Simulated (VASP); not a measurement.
Write the native input for VASP 6.6.1 that does the following.

- Task: single point
- Functional: PBE
- Dispersion: D3(BJ)
- Potentials or basis: VASP PAW PBE potentials, release 64 (W_sv, Se)
- Cutoff: 520 eV
- k mesh: 9 × 9 × 4
- Occupations: gaussian, width 0.05 eV
- Spin: no spin polarisation
- Dipole correction: no
- Further INCAR settings: ALGO = Normal; EDIFF = 1e-06; NBANDS = 20

The structure of WSe2 lies in POSCAR:

```
WSe2
1.0
    2.7871376696      0.0000000000      0.0000000000
   -1.3935688348      3.2656374465      0.0000000000
    0.0000000000      0.0000000000      7.0056191088
W Se
1 2
Direct
    0.0000000000      0.0000000000      0.0000000000
    0.3333333333      0.6666666667      0.2405528385
    0.3333333333      0.6666666667      0.7594471615
```

This cell differs from its parent crystal: strain +e along x and -e along y -0.1500, strain +e along z and -e/2 along x and y +0.0000.

The input as run:

INCAR

```
ALGO = Normal
EDIFF = 1E-6
ENCUT = 520
GGA = PE
ISIF = 2
ISMEAR = 0
IVDW = 12
LASPH = True
LCHARG = True
LELF = True
LREAL = False
LVHAR = True
LWAVE = False
NBANDS = 20
NELM = 60
PREC = Accurate
SIGMA = 0.05
```

KPOINTS

```
k-points
0
Gamma
  9 9 4
```

Potentials or basis: VASP PAW PBE potentials, release 64 (W_sv, Se).

Run with:

```bash
$ cat potpaw_PBE.64/W_sv/POTCAR potpaw_PBE.64/Se/POTCAR > POTCAR
$ mpirun -np 1 vasp_std > vasp.out
```

Results of the run:

| Item | Value |
| --- | --- |
| Pressure | 11.4 GPa |
| Largest force | 1.505 eV/Å |
| Band gap on the k mesh | zero (bands 13 and 14 overlap by 0.53 eV) |
| Dispersion energy per atom | -0.442 eV |

Caveat: the cell differs from its parent crystal (strain +e along x and -e along y -0.1500, strain +e along z and -e/2 along x and y +0.0000); the stress differs along the axes, from -13 to 44 GPa; spin-orbit coupling is left out, which moves the levels of the heavy elements; forces of over 1 eV/Å act on the atoms, so gaps and moduli don't describe the material at rest.

Wall time 64 s on 1 thread of AMD EPYC 7R13 Processor (Zen 3), with other jobs on the host, peak memory 0.22 GiB.
